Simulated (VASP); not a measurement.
# Be2C in VASP: a series of runs

The runs below take Be2C through single point, with PBE.

All numbers are computed with VASP 6.6.1; they aren't measurements. Logs are shortened: lines on timing, memory, paths and dates and some standing lists are left out, and cuts for length are marked.

## Step 1: The cell of the first run

The structure is cubic, space group Fm-3m (No. 225). The conventional cell has a = 4.330 Å, b = 4.330 Å, c = 4.330 Å, α = 90.00°, β = 90.00°, γ = 90.00°. Be (site symmetry -43m) has 4 C at 1.87 Å and 6 Be at 2.16 to 2.17 Å within 2.5 Å. Within 2.5 Å of C (site symmetry m-3m) lie 8 Be at 1.87 Å.

## Step 2: Single point, PBE

INCAR reads:

```
SYSTEM = Be2C
ALGO     = Normal         ! electronic algorithm
EDIFF    = 1E-6           ! SCF threshold, eV
ENCUT    = 600            ! plane-wave cutoff, eV
GGA      = PE             ! functional
GGA_COMPAT= .FALSE.      
ISIF     = 2              ! what is computed and relaxed
ISMEAR   = 0              ! smearing method
ISYM     = 0            
LASPH    = .TRUE.         ! aspherical terms in the spheres
LCHARG   = .TRUE.         ! write CHGCAR
LELF     = .TRUE.         ! ELF
LREAL    = .FALSE.        ! projectors in reciprocal space
LVHAR    = .TRUE.       
LWAVE    = .FALSE.        ! write WAVECAR
NBANDS   = 39             ! bands
NELM     = 120            ! most SCF steps
PREC     = Accurate       ! precision mode
SIGMA    = 0.1            ! smearing width, eV
```

KPOINTS reads:

```
Automatic mesh
0
Gamma
  4 4 4
  0.5 0.5 0.5
```

POSCAR reads:

```
Be2C
1.0
    4.3300000000      2.1650000000     -2.1650000000
    2.1650000000      4.3300000000      2.1650000000
    4.3300000000     -2.1650000000      2.1650000000
Be C
12 6
Direct
    0.4583333333      0.3333333333      0.6250000000
    0.7916666667      0.6666666667      0.6250000000
    0.9583333333      0.3333333333      0.1250000000
    0.2916666667      0.6666666667      0.1250000000
    0.6250000000      0.0000000000      0.1250000000
    0.1250000000      1.0000000000      0.6250000000
    0.3750000000      1.0000000000      0.8750000000
    0.7083333333      0.3333333333      0.8750000000
    0.8750000000      0.0000000000      0.3750000000
    0.2083333333      0.3333333333      0.3750000000
    0.5416666667      0.6666666667      0.3750000000
    0.0416666667      0.6666666667      0.8750000000
    0.5000000000      0.0000000000      0.5000000000
    0.8333333333      0.3333333333      0.5000000000
    0.0000000000      0.0000000000      0.0000000000
    0.3333333333      0.3333333333      0.0000000000
    0.6666666667      0.6666666667      0.0000000000
    0.1666666667      0.6666666667      0.5000000000
```

Potentials or basis: VASP PAW PBE potentials, release 64 (Be, C).

Command:

```
> cat potpaw_PBE.64/Be/POTCAR potpaw_PBE.64/C/POTCAR > POTCAR
> mpirun -np 1 vasp_std > vasp.out
```

OUTCAR:

```text
SYSTEM = Be2C
   EDIFF = 1E-6
   ENCUT = 600
   GGA = PE
   ISIF = 2
   ISMEAR = 0
   ISYM = 0
   LASPH = .TRUE.
   LREAL = .FALSE.
   NELM = 120
   PREC = Accurate

 ion  position               nearest neighbor table
   1  0.458  0.333  0.625-  13 1.87  14 1.87  16 1.87  18 1.87   7 2.16   8 2.17   9 2.17  10 2.17
                            12 2.17  11 2.17
   2  0.792  0.667  0.625-  13 1.87  17 1.87  18 1.87  14 1.87   9 2.16   7 2.17  10 2.17  11 2.17
                            12 2.17   8 2.17
   3  0.958  0.333  0.125-  15 1.87  14 1.87  16 1.87  17 1.87   9 2.16   8 2.17   7 2.17  10 2.17
                            11 2.17  12 2.17
   4  0.292  0.667  0.125-  15 1.87  17 1.87  18 1.87  16 1.87   7 2.16   8 2.17   9 2.17  11 2.17
                            12 2.17  10 2.17
   5  0.625  0.000  0.125-  17 1.87  15 1.87  16 1.87  13 1.87   8 2.16  11 2.16   9 2.17  10 2.17
                             7 2.17  12 2.17
   6  0.125  0.000  0.625-  18 1.87  14 1.87  15 1.87  13 1.87  10 2.16  12 2.16   9 2.17   7 2.17
                            11 2.17   8 2.17
   7  0.375  0.000  0.875-  16 1.87  15 1.87  13 1.87  17 1.87   1 2.16   4 2.16   3 2.17   2 2.17
                             5 2.17   6 2.17
   8  0.708  0.333  0.875-  14 1.87  15 1.87  16 1.87  17 1.87   5 2.16   3 2.17   4 2.17   1 2.17
                             6 2.17   2 2.17
   9  0.875  0.000  0.375-  14 1.87  13 1.87  15 1.87  18 1.87   2 2.16   3 2.16   1 2.17   4 2.17
[... 15 lines left out ...]
  17  0.667  0.667  0.000-   5 1.87   3 1.87   4 1.87   2 1.87   7 1.87  11 1.87  12 1.87   8 1.87

  18  0.167  0.667  0.500-   6 1.87   2 1.87   4 1.87   1 1.87   9 1.87  11 1.87  12 1.87  10 1.87

IMPORTANT INFORMATION: All symmetrisations will be switched off!
NOSYMM: (Re-)initialisation of all symmetry stuff for point group C_1.

----------------------------------------------------------------------------------------

                                     Primitive cell

  volume of cell :     121.7741

  direct lattice vectors                    reciprocal lattice vectors
     4.330000000  2.165000000 -2.165000000     0.115473441  0.038491147 -0.192455735
     2.165000000  4.330000000  2.165000000     0.000000000  0.153964588  0.153964588
     4.330000000 -2.165000000  2.165000000     0.115473441 -0.115473441  0.115473441

  length of vectors
     5.303145293  5.303145293  5.303145293     0.227716697  0.217738809  0.200005867

  position of ions in fractional coordinates (direct lattice)
     0.458333333  0.333333333  0.625000000
     0.791666667  0.666666667  0.625000000
     0.958333333  0.333333333  0.125000000
     0.291666667  0.666666667  0.125000000
     0.625000000  0.000000000  0.125000000
     0.125000000  0.000000000  0.625000000
[... 10 lines left out ...]
     0.666666667  0.666666667  0.000000000
     0.166666667  0.666666667  0.500000000

[... 104 lines left out ...]
   NUPDOWN=      -1.0000    fix difference up-down
   EMIN   =  10.00;   EMAX   =-10.00  energy-range for DOS
   EFERMI =   0.00;   METHOD = LEGACY
   ISMEAR =     0;   SIGMA  =   0.10  broadening in eV -4-tet -1-fermi 0-gaus
   EFERMI_NEDOS =   21; number of points for ismear=-14 and -15
   IALGO  =     38    algorithm
   IMIX   =      4    mixing-type and parameters
     AMIX     =   0.40;   BMIX     =  1.00
     AMIX_MAG =   1.60;   BMIX_MAG =  1.00
  volume/ion in A,a.u.               =       6.77        45.65
  Fermi-wavevector in a.u.,A,eV,Ry     =   1.200338  2.268310 19.603432  1.440812
  Thomas-Fermi vector in A             =   2.336177
   LORBIT       =      0    0 simple, 1 ext, 2 COOP (PROOUT), +10 PAW based schemes
   GGA     = PE    functional components
   LHFCALC =     F    Hartree Fock is set to
   AEXX    =    0.0000 exact exchange contribution
   IVDW    =     0    specifies the selected vdW correction
   LEPSILON=     F    determine dielectric tensor
   LRPA    =     F    only Hartree local field effects (RPA)
 non-spin polarized calculation
 Gauss-broadening in eV      SIGMA  =   0.10
  energy-cutoff  :      600.00
  volume of cell :      121.77
 maximum number of plane-waves:      4084
 NGX is ok and might be reduce to    42
   NGX = 21   NGY = 21   NGZ = 21

 number of electron      47.9999999 magnetization

 Free energy of the ion-electron system (eV)
  ---------------------------------------------------
  ext. energy  EPLUGINS =         0.00000000
  ---------------------------------------------------
  free energy    TOTEN  =      -104.74226554 eV

  energy without entropy =     -104.74226554  energy(sigma->0) =     -104.74226554

 E-fermi :   8.0417     XC(G=0): -11.4363

 val. band max:        7.5567238581   @ k =  -0.1250   0.0000  -0.1250
 cond. band min:       9.1760526364   @ k =   0.1250  -0.3750   0.1250
 fundamental gap:      1.6193287783
 Fermi energy:         8.0416848652

 k-point     1 :       0.1250    0.1250    0.1250
  band No.  band energies     occupation
      1      -7.2107      2.00000
      2      -4.5089      2.00000
      3      -3.9626      2.00000
      4      -3.9207      2.00000
      5      -3.7308      2.00000
      6      -3.6421      2.00000
[... 925 lines left out ...]
     35      14.5046      0.00000
     36      14.5463      0.00000

 [... further k-points ...]

 [bands above 36 left out]

------------------------ aborting loop because EDIFF is reached ----------------------------------------

  FORCE on cell =-STRESS in cart. coord.  units (eV):
  Direction    XX          YY          ZZ          XY          YZ          ZX
  --------------------------------------------------------------------------------------
  -------------------------------------------------------------------------------------
  Total        0.0271894      0.0248259      0.0248289     -0.0000062     -0.0127610      0.0000031
  in kB        0.3577295      0.3266335      0.3266731     -0.0000818     -0.1678964      0.0000402
  external PRESSURE =       0.3370120 kB  Pullay stress =       0.0000000 kB

 VOLUME and BASIS-vectors are now :
 -----------------------------------------------------------------------------
  energy-cutoff  :      600.00
  volume of cell :      121.77
      direct lattice vectors                 reciprocal lattice vectors
     4.330000000  2.165000000 -2.165000000     0.115473441  0.038491147 -0.192455735
     2.165000000  4.330000000  2.165000000     0.000000000  0.153964588  0.153964588
     4.330000000 -2.165000000  2.165000000     0.115473441 -0.115473441  0.115473441

 POSITION                                       TOTAL-FORCE (eV/Angst)
 -----------------------------------------------------------------------------------
      5.41250      1.08250      1.08250        -0.000193      0.000004     -0.000005
      7.57750      3.24750      1.08250        -0.000196     -0.000006     -0.000001
      5.41250      3.24750     -1.08250        -0.000198     -0.000004      0.000003
      3.24750      3.24750      1.08250        -0.000194      0.000006      0.000000
      3.24750      1.08250     -1.08250        -0.000194     -0.000001     -0.000006
      3.24750     -1.08250      1.08250        -0.000196      0.000002      0.000005
[... 10 lines left out ...]
      4.33000      4.33000      0.00000        -0.000001     -0.000003     -0.000003
      4.33000      2.16500      2.16500         0.000001      0.000003      0.000002
 -----------------------------------------------------------------------------------
    total drift:                               -0.000001      0.000002     -0.000000

  FREE ENERGIE OF THE ION-ELECTRON SYSTEM (eV)
  ---------------------------------------------------
  free  energy   TOTEN  =      -104.7422655392 eV

  energy  without entropy=     -104.7422655392  energy(sigma->0) =     -104.74226554
```

Run time: 19 min. Hardware: 1 thread of Intel Xeon Platinum 8259CL at 2.50GHz (Skylake/Cascade Lake), shared host; peak memory 0.41 GiB.

Results:

```
Free energy            : -104.7423 eV
Pressure               : 0.0 GPa
Band gap on the k mesh : 1.62 eV
```

Caveat: a shifted mesh leaves out Γ, where band edges can lie. A k mesh can miss the band edges.

## Step 3: Single point, PBE

This run uses another cell than the first one, of 6.75 Å³/atom.

INCAR reads:

```
PREC = Accurate
ENCUT = 600
EDIFF = 1E-6
ISMEAR = -1
SIGMA = 0.0388
LREAL = F
LASPH = T
NELM = 120
ALGO = Normal
ISIF = 2
LWAVE = F
LCHARG = F
GGA = PE
NBANDS = 39
GGA_COMPAT = F
```

KPOINTS reads:

```
regular mesh
0
Gamma
  6 6 6
```

POSCAR reads:

```
Be2C
1.0
    4.3269254432      2.1634627216     -2.1634627216
    2.1634627216      4.3269254432      2.1634627216
    4.3269254432     -2.1634627216      2.1634627216
Be C
12 6
Direct
    0.4379552285      0.3395968548      0.6402723108
    0.7748767449      0.6807411918      0.6239705107
    0.9689885544      0.3365389234      0.1271454287
    0.2848858558      0.6755808268      0.1312249927
    0.6117032743      0.0139793234      0.1143576172
    0.1195663203      0.9936515404      0.6181137140
    0.3694429366      0.0048555435      0.8754945570
    0.6983841479      0.3538836961      0.8764943426
    0.8831460107      0.9993832150      0.3699409202
    0.2136905180      0.3117290983      0.3912353837
    0.5242827085      0.6888727356      0.3752356614
    0.0348469959      0.6790704297      0.8790683446
    0.5062290602      0.0167937316      0.5045493962
    0.8328885949      0.3221668597      0.5119747586
    0.0035785911      0.0042770716      0.0003594823
    0.3220120838      0.3433653070      0.0046079620
    0.6611256906      0.6777065959      0.9968172891
    0.1636062782      0.6739544277      0.5107856298
```

Potentials or basis: VASP PAW PBE potentials, release 64 (Be, C).

Command:

```
> cat potpaw_PBE.64/Be/POTCAR potpaw_PBE.64/C/POTCAR > POTCAR
> mpirun -np 1 vasp_std > vasp.out
```

Run time: 24 min. Hardware: 1 thread of Intel Xeon Platinum 8259CL at 2.50GHz (Skylake/Cascade Lake), shared host; peak memory 0.56 GiB.

The run converged. Its results:

```yaml
Free_energy: -104.0646 eV
Pressure: 2.2 GPa
Largest_force: 2.145 eV/Å
Band_gap_on_the_k_mesh: 1.04 eV
```

Forces on the atoms (eV/Å):
```
Be   0.430  0.902 -0.766
Be   0.530  0.020 -0.702
Be  -0.638 -0.389  0.807
Be  -0.182 -0.366 -0.223
Be   1.008  0.106 -0.286
Be   1.137 -0.092  1.096
Be  -0.259  0.039  0.084
Be   0.125 -0.568 -0.579
Be  -0.395 -0.049  0.802
Be  -0.346  1.330  0.922
Be   0.346 -0.521 -0.986
Be  -0.020 -0.184  0.050
C   -1.547 -1.336 -0.650
C   -0.183  1.638  0.424
C   -0.276 -0.088  0.420
C    0.630 -0.049 -0.158
C    0.437 -0.342  0.396
C   -0.798 -0.051 -0.652
```

Stress tensor (GPa, compression positive):
```
 2.13  0.07 -0.32
 0.07  2.02  0.03
-0.32  0.03  2.39
```

Levels at points of the mesh, in eV from the valence-band top:
```
           k point  band 21  band 22  band 23  band 24  band 25  band 26  band 27  band 28
(0.00, 0.00, 0.00)    -1.80    -0.15    -0.07     0.00     3.68     3.95     4.06     4.13
(0.50, 0.00, 0.00)    -3.15    -2.78    -1.44    -1.23     3.52     3.59     4.74     5.17
(0.50, 0.50, 0.00)    -3.13    -2.81    -1.45    -1.21     3.53     3.58     4.91     5.03
(0.00, 0.50, 0.00)    -1.95    -1.79    -0.95    -0.69     1.08     4.68     4.84     5.11
(0.00, 0.00, 0.50)    -1.48    -1.26    -1.14    -1.00     4.15     4.30     4.43     4.55
(0.50, 0.00, 0.50)    -2.40    -2.20    -1.90    -1.83     1.05     4.44     4.61     4.69
(0.50, 0.50, 0.50)    -2.39    -2.20    -1.91    -1.79     1.04     4.34     4.60     4.71
(0.00, 0.50, 0.50)    -3.03    -2.76    -2.71    -2.48     3.34     3.60     4.14     4.41
```

Caveat: the atoms stand as in a frame of molecular dynamics; forces of over 1 eV/Å act on the atoms, so gaps and moduli don't describe the material at rest.
